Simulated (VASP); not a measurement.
Runs of VASP 6.6.1 on Cd2TeO. It takes space group P-4m2 (No. 115, tetragonal). The conventional cell has a = 4.205 Å, b = 4.205 Å, c = 5.401 Å, α = 90.00°, β = 90.00°, γ = 90.00°. Within 3.0 Å of O (site symmetry -4m2) lie 4 Cd at 2.27 Å. Within 3.0 Å of Cd (site symmetry 2mm) lie 2 O at 2.27 Å and 2 Te at 2.79 Å. Within 3.7 Å of Te (site symmetry -4m2) lie 4 Cd at 2.79 Å. 

```csv
level,spin,k mesh,smearing,gap on the mesh (eV),pressure (GPa),largest force (eV/Å)
PBE,off,4 × 4 × 4,fermi-dirac 0.05 eV,none,2.5,0.11
PBE,"collinear, zero start",4 × 4 × 4,fermi-dirac 0.02 eV,none,2.5,0.11
PBE,off,4 × 4 × 4,methfessel-paxton 0.05 eV,none,2.4,0.11
PBE+D4,off,4 × 4 × 4,fermi-dirac 0.02 eV,none,0.2,0.11
PBE,off,4 × 4 × 4,fermi-dirac 0.02 eV,none,2.4,0.11
PBE,off,4 × 4 × 4,tetrahedron,none,2.5,0.12
PBE,off,"4 × 4 × 4, shifted",fermi-dirac 0.02 eV,(a),2.2,0.13
```

Alike in all rows: task single point; potentials or basis VASP PAW PBE potentials, release 64 (O, Cd, Te); cell as given; cutoff (eV) 600.

Problem. Estimate the missing entries.

Solution. (a) 0.98.

Caveats: some runs use coarse meshes; spin-orbit coupling is left out, which moves the levels of the heavy elements; semilocal functionals underestimate gaps, and a narrow one can read as zero (at least some runs); tetrahedron occupations give inexact forces and stress in metals (at least some runs); a shifted mesh leaves out Γ, where band edges can lie (at least some runs).

A k mesh can miss the band edges, and the runs leave out spin-orbit coupling on Cd, Te.

A gap of «none» marks levels without a gap at the run's occupations.

Wall time of the runs with 4 atoms in the input: PBE+D4 single point, 40 s; PBE single point (6 runs), 21 to 94 s each. They ran on one MPI rank of Intel Xeon (Emerald Rapids) or Intel Xeon 8481C. Launch command: `mpirun -np 1 vasp_std > vasp.out`. This isn't a like-for-like benchmark. The hosts were shared with other jobs.
